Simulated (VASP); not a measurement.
Write the native input for VASP 6.6.1 that does the following.

| Item | Value |
| --- | --- |
| Task | single point |
| Functional | PBEsol |
| Potentials or basis | VASP PAW PBE potentials, release 64 (B, Ga_d, As) |
| Cutoff | 500 eV |
| k mesh | 4 × 4 × 4 |
| Occupations | gaussian, width 0.01 eV |
| Spin | no spin polarisation |
| Dipole correction | no |
| Further INCAR settings | ALGO = Normal; EDIFF = 1e-06; NBANDS = 21 |

The structure of GaBAs2 lies in POSCAR:

```
GaBAs2
1.0
    1.8475396862      1.0666775352      6.1299097885
   -1.8475396862      1.0666775352      6.1299097885
    0.0000000000     -2.1333550703      6.1299097885
B Ga As
1 1 2
Direct
    0.9981151053     -0.0018848947     -0.0018848947
    0.4993012129      0.4993012129      0.4993012129
    0.3668791381      0.3668791381      0.3668791381
    0.8857045438      0.8857045438      0.8857045438
```

These files were run (other wordings do the same):

INCAR

```
ALGO = Normal ; EDIFF = 1E-6
ENCUT = 500 ; GGA = PS
GGA_COMPAT = False ; ISIF = 2
ISMEAR = 0 ; LASPH = True
LCHARG = False ; LREAL = False
LWAVE = False ; NBANDS = 21
NELM = 120 ; PREC = Accurate
SIGMA = 0.01
```

KPOINTS

```
k-points
0
Gamma
  4 4 4
```

Potentials or basis: VASP PAW PBE potentials, release 64 (B, Ga_d, As).

The run is started by

```console
$ cat potpaw_PBE.64/B/POTCAR potpaw_PBE.64/Ga_d/POTCAR potpaw_PBE.64/As/POTCAR > POTCAR
$ mpirun -np 1 vasp_std > vasp.out
```

It gave:

```yaml
Pressure: -0.3 GPa
Largest_force: 0.168 eV/Å
Band_gap_on_the_k_mesh: 0.34 eV
```

Caveat: the k points lie up to 0.50 Å⁻¹ apart; semilocal functionals underestimate gaps, and a narrow one can read as zero; the PAW data sets were made with another functional, which shifts forces and pressure a little.

Wall time 70 s on 1 thread of Intel(R) Xeon(R) Processor (Emerald Rapids), with other jobs on the host, peak memory 0.32 GiB.
